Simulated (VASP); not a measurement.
Set up this calculation in VASP 6.6.1, as the native input.

| Quantity | Value |
| --- | --- |
| Task | single point |
| Functional | LDA |
| Potentials or basis | VASP PAW LDA potentials, release 64 (Zn, Tl_d) |
| Cutoff | 520 eV |
| k mesh | 4 × 4 × 4 |
| Occupations | methfessel-paxton, width 0.3 eV |
| Spin | no spin polarisation |
| Dipole correction | no |
| Further INCAR settings | ALGO = Normal; EDIFF = 1e-07; NBANDS = 34 |

The structure of Tl3Zn lies in POSCAR:

```
Tl3Zn
1.0
    5.0903026575      0.0000000000      0.0000000000
    2.5451513287      4.4083314143      0.0000000000
    2.5451513287      1.4694438048      4.1562147157
Zn Tl
1 3
Direct
    0.0000000000      0.0000000000      0.0000000000
    0.5000000000      0.5000000000      0.5000000000
    0.2500000000      0.2500000000      0.2500000000
    0.7500000000      0.7500000000      0.7500000000
```

One way to write it, as run:

INCAR

```
SYSTEM = Tl3Zn
ALGO = Normal ; EDIFF = 1E-7
ENCUT = 520 ; GGA = CA
ISIF = 2 ; ISMEAR = 1
LASPH = .TRUE. ; LCHARG = .FALSE.
LREAL = .FALSE. ; LWAVE = .FALSE.
NBANDS = 34 ; NELM = 60
PREC = Accurate ; SIGMA = 0.3
```

KPOINTS

```
k-points
0
G
  4 4 4
  0 0 0
```

Potentials or basis: VASP PAW LDA potentials, release 64 (Zn, Tl_d).

The run is started by

```sh
$ cat potpaw_LDA.64/Zn/POTCAR potpaw_LDA.64/Tl_d/POTCAR > POTCAR
$ mpirun -np 1 vasp_std > vasp.out
```

It gave:

| Item | Value |
| --- | --- |
| Pressure | 2.2 GPa |
| Band gap on the k mesh | zero (an odd number of electrons rules out a gap without spin polarisation) |

Caveat: the k points lie up to 0.38 Å⁻¹ apart, too coarse for converged energies and pressures of a metal; spin-orbit coupling is left out, which moves the levels of the heavy elements.

Wall time 24 s on 1 thread of Intel Xeon 8481C, on a shared host, peak memory 0.2 GiB.
